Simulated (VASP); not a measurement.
A run of VASP 6.6.1:

The input INCAR:

```
PREC     = Accurate       # precision mode
ENCUT    = 520            # plane-wave cutoff, eV
EDIFF    = 1E-7           # SCF threshold, eV
ISMEAR   = -1             # smearing method
SIGMA    = 0.02           # smearing width, eV
LREAL    = False          # projectors in reciprocal space
LASPH    = True           # aspherical terms in the spheres
NELM     = 80             # most SCF steps
ALGO     = Normal         # electronic algorithm
ISIF     = 2              # what is computed and relaxed
LWAVE    = False          # write WAVECAR
LCHARG   = False          # write CHGCAR
GGA      = PE             # functional
NBANDS   = 19             # bands
```

File KPOINTS:

```
Automatic mesh
0
Gamma
  6 6 6
```

File POSCAR:

```
SrCl2
1.0
    0.0000000000      3.4976509413      3.4976509413
    3.4976509413      0.0000000000      3.4976509413
    3.4976509413      3.4976509413      0.0000000000
Sr Cl
1 2
Direct
    0.0000000000      0.0000000000      0.0000000000
    0.2500000000      0.2500000000      0.2500000000
    0.7500000000      0.7500000000      0.7500000000
```

Potentials or basis: VASP PAW PBE potentials, release 64 (Sr_sv, Cl).

The run is started by

```console
$ cat potpaw_PBE.64/Sr_sv/POTCAR potpaw_PBE.64/Cl/POTCAR > POTCAR
$ mpirun -np 1 vasp_std > vasp.out
```

Hardware: 1 thread of AMD EPYC 7R13 (shared host).

Q: How long does it take, and how much memory?

A: Wall time 31 s on 1 thread of AMD EPYC 7R13, on a shared host, peak memory 0.24 GiB. Counts: scf iterations 14, k points 16.
